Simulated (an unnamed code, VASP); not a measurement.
# Two plane-wave programs on K2S

```
K S
1.0
     0.00000    3.70272    3.70272
     3.70272    0.00000    3.70272
     3.70272    3.70272    0.00000
K S
2 1
Direct
  0.25000 0.25000 0.25000
  0.75000 0.75000 0.75000
  0.00000 0.00000 0.00000
```

Alike in both runs: task single point; functional HF; k mesh 4 × 4 × 4; no spin polarisation.

```csv
,VASP,unnamed code
version,VASP 6.6.1,unnamed code
potentials or method,"VASP PAW PBE potentials, release 64 (K_sv, S)","plane waves, PAW"
plane-wave cutoff (eV),400,420
occupations,"gaussian, width 0.01 eV",fixed
valence electrons in the cell,24,24
```

The unnamed code gave:

- gap on the k mesh at the Fermi level (eV): 9.00
- pressure (GPa): 2.1

What did VASP give for the same quantities?

gap on the k mesh at the Fermi level (eV): 9.03; pressure (GPa): 2.0.

VASP's potentials were made for PBE, not for HF. The unnamed code's warnings: stress exchange threshold loose, stress scf threshold loose.

Run times:

- unnamed code: 85 s of wall time on 2 threads of an Arm Neoverse N1, started by `dft run input.yaml --threads 2 --pin off --max-ram 2211MiB --backend cpu --events-out ev --progress --plain --runs-dir out`.

Each run was timed once on a host shared with other jobs, which can slow it. A time includes anything else that the run computed. The unnamed code was a development build.
